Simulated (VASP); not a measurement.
A run of VASP 6.6.1:

INCAR

```
PREC     = Accurate       # precision mode
ENCUT    = 600            # plane-wave cutoff, eV
EDIFF    = 1E-6           # SCF threshold, eV
ISMEAR   = 0              # smearing method
SIGMA    = 0.15           # smearing width, eV
LREAL    = F              # projectors in reciprocal space
LASPH    = T              # aspherical terms in the spheres
NELM     = 120            # most SCF steps
ALGO     = Normal         # electronic algorithm
ISIF     = 2              # what is computed and relaxed
LWAVE    = F              # write WAVECAR
LCHARG   = T              # write CHGCAR
GGA      = PE             # functional
LELF     = T              # ELF
LVHAR    = T            
NBANDS   = 30             # bands
GGA_COMPAT= F
```

The input KPOINTS:

```
regular mesh
0
Gamma
  4 4 4
```

Contents of POSCAR:

```
Ga2Te2O
1.0
   -2.1062579956      2.1062579956      6.7363641787
    2.1062579956     -2.1062579956      6.7363641787
    2.1062579956      2.1062579956     -6.7363641787
Ga Te O
2 2 1
Direct
    0.7500000000      0.2500000000      0.5000000000
    0.2500000000      0.7500000000      0.5000000000
    0.3829380788      0.3829380788      0.0000000000
    0.6170619212      0.6170619212      0.0000000000
    0.0000000000      0.0000000000      0.0000000000
```

Potentials or basis: VASP PAW PBE potentials, release 64 (Ga_d, Te, O).

Run with:

```sh
$ cat potpaw_PBE.64/Ga_d/POTCAR potpaw_PBE.64/Te/POTCAR potpaw_PBE.64/O/POTCAR > POTCAR
$ mpirun -np 1 vasp_std > vasp.out
```

Hardware: 1 thread of Intel Xeon 8481C, on a shared host.

Question: Estimate the wall time of this run.

Answer: Wall time 6 min on 1 thread of Intel Xeon 8481C (shared host), peak memory 0.49 GiB. Counts: scf iterations 17, k points 13.
